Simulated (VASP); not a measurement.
# CuC2NCl3 (C2/c) in VASP: electric field gradients with PBE

Aim: the electric field gradients of CuC2NCl3 with PBE.

Everything below comes from runs of VASP 6.6.1. Logs are shortened: lines on timing, memory, paths and dates and some standing lists are left out, and cuts for length are marked.

## 1. The cell of the first run

Symmetry: C2/c, No. 15, monoclinic system. The conventional cell has a = 17.618 Å, b = 8.630 Å, c = 12.090 Å, α = 90.00°, β = 125.37°, γ = 90.00°. Within 3.0 Å of Cu (site symmetry 1) lie 5 Cl at 2.25 to 2.73 Å. Within 1.9 Å of C (site symmetry 1) lie 1 N at 1.44 Å. C (site symmetry 1) has 1 N at 1.49 Å within 2.0 Å. Within 1.9 Å of N (site symmetry 1) lie 2 C at 1.44 to 1.49 Å. Within 3.0 Å of Cl (site symmetry 1) lie 1 Cu at 2.25 Å. Cl (site symmetry 1) has 2 Cu at 2.31 to 2.35 Å within 3.0 Å. Cl (site symmetry 1) has 2 Cu at 2.30 to 2.73 Å within 3.0 Å.

## 2. Electric field gradients, PBE

INCAR reads:

```
SYSTEM = CuC2NCl3
ALGO     = Normal         ! electronic algorithm
EDIFF    = 1E-8           ! SCF threshold, eV
ENCUT    = 520            ! plane-wave cutoff, eV
GGA      = PE             ! functional
ISIF     = 2              ! what is computed and relaxed
ISMEAR   = -1             ! smearing method
LASPH    = .True.         ! aspherical terms in the spheres
LCHARG   = .False.        ! write CHGCAR
LEFG     = .True.       
LREAL    = Auto         
LUSENCCL = .False.      
LWAVE    = .False.        ! write WAVECAR
NBANDS   = 110            ! bands
NELM     = 80             ! most SCF steps
PREC     = Accurate       ! precision mode
SIGMA    = 0.05           ! smearing width, eV
```

KPOINTS reads:

```
k-points
0
Gamma
  4 4 3
  0 0 0
```

POSCAR reads:

```
CuC2NCl3
1.0
    8.8090290750     -4.3150000000      0.0000000000
    8.8090290750      4.3150000000      0.0000000000
   -6.9986138903      0.0000000000      9.8583722599
Cu C N Cl
4 8 4 12
Direct
    0.9176000000      0.1506000000      0.4204000000
    0.8494000000      0.0824000000      0.0796000000
    0.0824000000      0.8494000000      0.5796000000
    0.1506000000      0.9176000000      0.9204000000
    0.1960000000      0.3680000000      0.7310000000
    0.6320000000      0.8040000000      0.7690000000
    0.8040000000      0.6320000000      0.2690000000
    0.3680000000      0.1960000000      0.2310000000
    0.4780000000      0.2060000000      0.6650000000
    0.7940000000      0.5220000000      0.8350000000
    0.5220000000      0.7940000000      0.3350000000
    0.2060000000      0.4780000000      0.1650000000
    0.3320000000      0.3760000000      0.7220000000
    0.6240000000      0.6680000000      0.7780000000
    0.6680000000      0.6240000000      0.2780000000
    0.3760000000      0.3320000000      0.2220000000
    0.6938000000      0.4372000000      0.4507000000
    0.5628000000      0.3062000000      0.0493000000
    0.3062000000      0.5628000000      0.5493000000
    0.4372000000      0.6938000000      0.9507000000
    0.1894000000      0.9104000000      0.4849000000
    0.0896000000      0.8106000000      0.0151000000
    0.8106000000      0.0896000000      0.5151000000
    0.9104000000      0.1894000000      0.9849000000
    0.0418000000      0.2024000000      0.3379000000
    0.7976000000      0.9582000000      0.1621000000
    0.9582000000      0.7976000000      0.6621000000
    0.2024000000      0.0418000000      0.8379000000
```

Potentials or basis: VASP PAW PBE potentials, release 64 (Cu, C, N, Cl).

Command:

```console
cat potpaw_PBE.64/Cu/POTCAR potpaw_PBE.64/C/POTCAR potpaw_PBE.64/N/POTCAR potpaw_PBE.64/Cl/POTCAR > POTCAR
mpirun -np 1 vasp_std > vasp.out
```

OUTCAR:

```text
SYSTEM = CuC2NCl3
   EDIFF = 1E-8
   ENCUT = 520
   GGA = PE
   ISIF = 2
   ISMEAR = -1
   LASPH = .True.
   LREAL = Auto
   NELM = 80
   PREC = Accurate

 ion  position               nearest neighbor table
   1  0.918  0.151  0.420-  17 2.25  25 2.30  21 2.31  23 2.35
   2  0.849  0.082  0.080-  18 2.25  26 2.30  22 2.31  24 2.35
   3  0.082  0.849  0.580-  19 2.25  27 2.30  23 2.31  21 2.35
   4  0.151  0.918  0.920-  20 2.25  28 2.30  24 2.31  22 2.35
   5  0.196  0.368  0.731-  13 1.44
   6  0.632  0.804  0.769-  14 1.44
   7  0.804  0.632  0.269-  15 1.44
   8  0.368  0.196  0.231-  16 1.44
   9  0.478  0.206  0.665-  13 1.49
  10  0.794  0.522  0.835-  14 1.49
  11  0.522  0.794  0.335-  15 1.49
  12  0.206  0.478  0.165-  16 1.49
  13  0.332  0.376  0.722-   5 1.44   9 1.49
  14  0.624  0.668  0.778-   6 1.44  10 1.49
  15  0.668  0.624  0.278-   7 1.44  11 1.49
  16  0.376  0.332  0.222-   8 1.44  12 1.49
  17  0.694  0.437  0.451-   1 2.25
  18  0.563  0.306  0.049-   2 2.25
  19  0.306  0.563  0.549-   3 2.25
  20  0.437  0.694  0.951-   4 2.25
  21  0.189  0.910  0.485-   1 2.31   3 2.35
  22  0.090  0.811  0.015-   2 2.31   4 2.35
  23  0.811  0.090  0.515-   3 2.31   1 2.35
  24  0.910  0.189  0.985-   4 2.31   2 2.35
  25  0.042  0.202  0.338-   1 2.30
  26  0.798  0.958  0.162-   2 2.30
  27  0.958  0.798  0.662-   3 2.30
  28  0.202  0.042  0.838-   4 2.30

  LATTYP: Found a base centered monoclinic cell.
 ALAT       =    17.6180581500
 B/A-ratio  =     0.4898383197
 C/A-ratio  =     0.6862277271
 COS(beta)  =    -0.5788762523

  Lattice vectors:

 A1 = (   8.8090290750,  -4.3150000000,   0.0000000000)
 A2 = (   8.8090290750,   4.3150000000,   0.0000000000)
 A3 = (  -6.9986138903,   0.0000000000,   9.8583722599)

Analysis of symmetry for initial positions (statically):
=====================================================================
 Subroutine PRICEL returns:
 Original cell was already a primitive cell.

 Routine SETGRP: Setting up the symmetry group for a
 base centered monoclinic supercell.

 Subroutine GETGRP returns: Found  4 space group operations
 (whereof  2 operations were pure point group operations)
 out of a pool of  4 trial point group operations.

The static configuration has the point symmetry S_2 .
 The point group associated with its full space group is C_2h.

Analysis of symmetry for dynamics (positions and initial velocities):
=====================================================================
 Subroutine PRICEL returns:
 Original cell was already a primitive cell.

 Routine SETGRP: Setting up the symmetry group for a
 base centered monoclinic supercell.

 Subroutine GETGRP returns: Found  4 space group operations
 (whereof  2 operations were pure point group operations)
 out of a pool of  4 trial point group operations.

The dynamic configuration has the point symmetry S_2 .
 The point group associated with its full space group is C_2h.

 Subroutine INISYM returns: Found  4 space group operations
 (whereof  2 operations are pure point group operations),
 and found     1 'primitive' translations

----------------------------------------------------------------------------------------

                                     Primitive cell

  volume of cell :     749.4524

  direct lattice vectors                    reciprocal lattice vectors
     8.809029075 -4.315000000  0.000000000     0.056759944 -0.115874855  0.040294779
     8.809029075  4.315000000  0.000000000     0.056759944  0.115874855  0.040294779
    -6.998613890  0.000000000  9.858372260    -0.000000000  0.000000000  0.101436624

  length of vectors
     9.809088553  9.809088553 12.090000000     0.135175229  0.135175229  0.101436624

  position of ions in fractional coordinates (direct lattice)
     0.917600000  0.150600000  0.420400000
     0.849400000  0.082400000  0.079600000
     0.082400000  0.849400000  0.579600000
     0.150600000  0.917600000  0.920400000
     0.196000000  0.368000000  0.731000000
     0.632000000  0.804000000  0.769000000
[... 20 lines left out ...]
     0.958200000  0.797600000  0.662100000
     0.202400000  0.041800000  0.837900000

  ion indices of the primitive-cell ions
   primitive index   ion index
[... 90 lines left out ...]
   ENCUT  =  520.0 eV  38.22 Ry    6.18 a.u.  18.24 18.24 22.48*2*pi/ulx,y,z
   NELM   =     80;   NELMIN=  2; NELMDL= -5     # of ELM steps
   EDIFF  = 0.1E-07   stopping-criterion for ELM
   LREAL  =      T    real-space projection
   EDIFFG = 0.1E-06   stopping-criterion for IOM
   NSW    =      0    number of steps for IOM
   IBRION =     -1    ionic relax: 0-MD 1-quasi-New 2-CG
   NFREE  =      0    steps in history (QN), initial steepest desc. (CG)
   ISIF   =      2    stress and relaxation
   ISYM   =      2    0-nonsym 1-usesym 2-fastsym
   POTIM  = 0.5000    time-step for ionic-motion
   TEBEG  =    0.0;   TEEND  =   0.0 temperature during run
   PSTRESS=    0.0 pullay stress
   NELECT =     180.0000    total number of electrons
   NUPDOWN=      -1.0000    fix difference up-down
   EMIN   =  10.00;   EMAX   =-10.00  energy-range for DOS
   EFERMI =   0.00;   METHOD = LEGACY
   ISMEAR =    -1;   SIGMA  =   0.05  broadening in eV -4-tet -1-fermi 0-gaus
   EFERMI_NEDOS =   21; number of points for ismear=-14 and -15
   IALGO  =     38    algorithm
   IMIX   =      4    mixing-type and parameters
     AMIX     =   0.40;   BMIX     =  1.00
     AMIX_MAG =   1.60;   BMIX_MAG =  1.00
  volume/ion in A,a.u.               =      26.77       180.63
  Fermi-wavevector in a.u.,A,eV,Ry     =   1.017617  1.923017 14.089434  1.035544
  Thomas-Fermi vector in A             =   2.151028
   LORBIT       =      0    0 simple, 1 ext, 2 COOP (PROOUT), +10 PAW based schemes
   GGA     = PE    functional components
   LHFCALC =     F    Hartree Fock is set to
   AEXX    =    0.0000 exact exchange contribution
   IVDW    =     0    specifies the selected vdW correction
   LEPSILON=     F    determine dielectric tensor
   LRPA    =     F    only Hartree local field effects (RPA)
 non-spin polarized calculation
  energy-cutoff  :      520.00
  volume of cell :      749.45
 maximum number of plane-waves:     20212
 NGX is ok and might be reduce to    80

 number of electron     179.9999993 magnetization

 Free energy of the ion-electron system (eV)
  ---------------------------------------------------
  ext. energy  EPLUGINS =         0.00000000
  ---------------------------------------------------
  free energy    TOTEN  =      -113.18455070 eV

  energy without entropy =     -112.90639508  energy(sigma->0) =     -113.04547289

 E-fermi :  -1.0902     XC(G=0):  -7.2348

 val. band max:       -1.0922907056   @ k =   0.5000   0.0000   0.3333
 cond. band min:      -1.0880232561   @ k =   0.5000   0.2500   0.0000
 fundamental gap:      0.0042674495
 Fermi energy:        -1.0902348215

 k-point     1 :       0.0000    0.0000    0.0000
  band No.  band energies     occupation
      1     -19.1402      2.00000
      2     -19.1374      2.00000
      3     -19.1347      2.00000
      4     -19.1342      2.00000
      5     -15.9111      2.00000
      6     -15.8608      2.00000
[... 1774 lines left out ...]
    101      -0.2130      0.00000
    102      -0.1486      0.00000
 [bands above 102 left out]

------------------------ aborting loop because EDIFF is reached ----------------------------------------

  FORCE on cell =-STRESS in cart. coord.  units (eV):
  Direction    XX          YY          ZZ          XY          YZ          ZX
  --------------------------------------------------------------------------------------
  -------------------------------------------------------------------------------------
  Total      -43.4166491    -47.3234628     -9.5873032      0.0000000      0.0000000      5.5672178
  in kB      -92.8159965   -101.1679724    -20.4957112      0.0000000      0.0000000     11.9015833
  external PRESSURE =     -71.4932267 kB  Pullay stress =       0.0000000 kB

 VOLUME and BASIS-vectors are now :
 -----------------------------------------------------------------------------
  energy-cutoff  :      520.00
  volume of cell :      749.45
      direct lattice vectors                 reciprocal lattice vectors
     8.809029075 -4.315000000  0.000000000     0.056759944 -0.115874855  0.040294779
     8.809029075  4.315000000  0.000000000     0.056759944  0.115874855  0.040294779
    -6.998613890  0.000000000  9.858372260    -0.000000000  0.000000000  0.101436624

 POSITION                                       TOTAL-FORCE (eV/Angst)
 -----------------------------------------------------------------------------------
      6.46759     -3.30961      4.14446         0.305478      0.279375      0.101285
      7.65116     -3.30961      0.78473        -0.305478      0.279375     -0.101285
      4.15186      3.30961      5.71391        -0.305478     -0.279375     -0.101285
      2.96828      3.30961      9.07365         0.305478     -0.279375      0.101285
     -0.14769      0.74218      7.20647         6.460092     -2.359220     -0.303570
      7.26783      0.74218      7.58109        -6.460092     -2.359220      0.303570
[... 20 lines left out ...]
     10.83311     -0.69299      6.52723         0.482283     -0.072589     -0.209158
     -3.71297     -0.69299      8.26033        -0.482283     -0.072589      0.209158
 -----------------------------------------------------------------------------------
    total drift:                               -0.000000      0.000000      0.000000

  FREE ENERGIE OF THE ION-ELECTRON SYSTEM (eV)
  ---------------------------------------------------
  free  energy   TOTEN  =      -113.1845507016 eV

  energy  without entropy=     -112.9063950788  energy(sigma->0) =     -113.04547289

 Electric field gradients (V/A^2)
---------------------------------------------------------------------
 ion       V_xx      V_yy      V_zz      V_xy      V_xz      V_yz
---------------------------------------------------------------------
   1      65.888    49.022  -114.910    -6.447   -78.043     1.700
   2      65.888    49.022  -114.910     6.447   -78.043    -1.700
   3      65.888    49.022  -114.910    -6.447   -78.043     1.700
   4      65.888    49.022  -114.910     6.447   -78.043    -1.700
   5     -41.356    22.480    18.876    46.703    13.335    13.262
   6     -41.356    22.480    18.876   -46.703    13.335   -13.262
[... 20 lines left out ...]
  27     146.569  -121.358   -25.211   -51.226  -109.075    10.616
  28     146.569  -121.358   -25.211    51.226  -109.075   -10.616
---------------------------------------------------------------------

 Electric field gradients after diagonalization (V/A^2)
 (convention: |V_zz| > |V_xx| > |V_yy|)
----------------------------------------------------------------------
 ion       V_xx      V_yy      V_zz     asymmetry (V_yy - V_xx)/ V_zz
----------------------------------------------------------------------
   1      95.855    48.084  -143.939       0.332
   2      95.855    48.084  -143.939       0.332
   3      95.855    48.084  -143.939       0.332
   4      95.855    48.084  -143.939       0.332
   5      55.898    10.489   -66.387       0.684
   6      55.898    10.489   -66.387       0.684
[... 20 lines left out ...]
  27    -132.156   -75.195   207.351       0.275
  28    -132.156   -75.195   207.351       0.275
----------------------------------------------------------------------

           NMR quadrupolar parameters

 Cq : quadrupolar parameter    Cq=e*Q*V_zz/h
 eta: asymmetry parameters     (V_yy - V_xx)/ V_zz
 Q  : nuclear electric quadrupole moment in mb (millibarn)
----------------------------------------------------------------------
 ion       Cq(MHz)       eta       Q (mb)
----------------------------------------------------------------------
   1      -0.348       0.332       1.000
   2      -0.348       0.332       1.000
   3      -0.348       0.332       1.000
   4      -0.348       0.332       1.000
   5      -0.161       0.684       1.000
   6      -0.161       0.684       1.000
[... 20 lines left out ...]
  27       0.501       0.275       1.000
  28       0.501       0.275       1.000
----------------------------------------------------------------------
```

Wall time 4.8 min (1 × NVIDIA H100 80GB with 1 thread of Intel Xeon 8481C, shared host); peak memory 2.2 GiB.

Results:

```yaml
Free_energy: -113.1846 eV
Pressure: -7.1 GPa
Largest_force: 7.438 eV/Å
Band_gap_on_the_k_mesh: zero (bands 90 and 91 overlap by 0.08 eV)
Largest_electric_field_gradient_by_atom: Cu -143.9; C -66.4, -60.4 (each value once); N +6.1; Cl +234.7, -157.6, +207.4 (each value once) V/Å²
```

Forces in eV/Å, atoms in the order of the input:
```
Cu   0.305  0.279  0.101
Cu  -0.305  0.279 -0.101
Cu  -0.305 -0.279 -0.101
Cu   0.305 -0.279  0.101
C    6.460 -2.359 -0.304
C   -6.460 -2.359  0.304
C   -6.460  2.359  0.304
C    6.460  2.359 -0.304
C   -0.568  6.428  2.524
C    0.568  6.428 -2.524
C    0.568 -6.428 -2.524
C   -0.568 -6.428  2.524
N   -5.849 -4.023 -2.221
N    5.849 -4.023  2.221
N    5.849  4.023  2.221
N   -5.849  4.023 -2.221
Cl  -0.064 -0.386 -0.067
Cl   0.064 -0.386  0.067
Cl   0.064  0.386  0.067
Cl  -0.064  0.386 -0.067
Cl  -0.322  0.148  0.045
Cl   0.322  0.148 -0.045
Cl   0.322 -0.148 -0.045
Cl  -0.322 -0.148  0.045
Cl  -0.482  0.073  0.209
Cl   0.482  0.073 -0.209
Cl   0.482 -0.073 -0.209
Cl  -0.482 -0.073  0.209
```

Electric field gradients, principal values (V/Å²):
| atom | least | middle | greatest (by size) |
| --- | --- | --- | --- |
| 1 Cu | 48.084 | 95.855 | -143.939 |
| 2 Cu | 48.084 | 95.855 | -143.939 |
| 3 Cu | 48.084 | 95.855 | -143.939 |
| 4 Cu | 48.084 | 95.855 | -143.939 |
| 5 C | 10.489 | 55.898 | -66.387 |
| 6 C | 10.489 | 55.898 | -66.387 |
| 7 C | 10.489 | 55.898 | -66.387 |
| 8 C | 10.489 | 55.898 | -66.387 |
| 9 C | 4.223 | 56.225 | -60.448 |
| 10 C | 4.223 | 56.225 | -60.448 |
| 11 C | 4.223 | 56.225 | -60.448 |
| 12 C | 4.223 | 56.225 | -60.448 |
| 13 N | -2.258 | -3.836 | 6.094 |
| 14 N | -2.258 | -3.836 | 6.094 |
| 15 N | -2.258 | -3.836 | 6.094 |
| 16 N | -2.258 | -3.836 | 6.094 |
| 17 Cl | -112.392 | -122.284 | 234.676 |
| 18 Cl | -112.392 | -122.284 | 234.676 |
| 19 Cl | -112.392 | -122.284 | 234.676 |
| 20 Cl | -112.392 | -122.284 | 234.676 |
| 21 Cl | 25.876 | 131.762 | -157.638 |
| 22 Cl | 25.876 | 131.762 | -157.638 |
| 23 Cl | 25.876 | 131.762 | -157.638 |
| 24 Cl | 25.876 | 131.762 | -157.638 |
| 25 Cl | -75.195 | -132.156 | 207.351 |
| 26 Cl | -75.195 | -132.156 | 207.351 |
| 27 Cl | -75.195 | -132.156 | 207.351 |
| 28 Cl | -75.195 | -132.156 | 207.351 |

Caveat: the stress differs along the axes, from -10 to -2 GPa; without QUAD_EFG the Cq values of the log hold for a quadrupole moment of 1 mb, not for the nuclei; forces of over 1 eV/Å act on the atoms, so gaps and moduli don't describe the material at rest. With open d or f shells a metallic result of PBE can be an artefact of self-interaction; +U or a hybrid may open a gap.
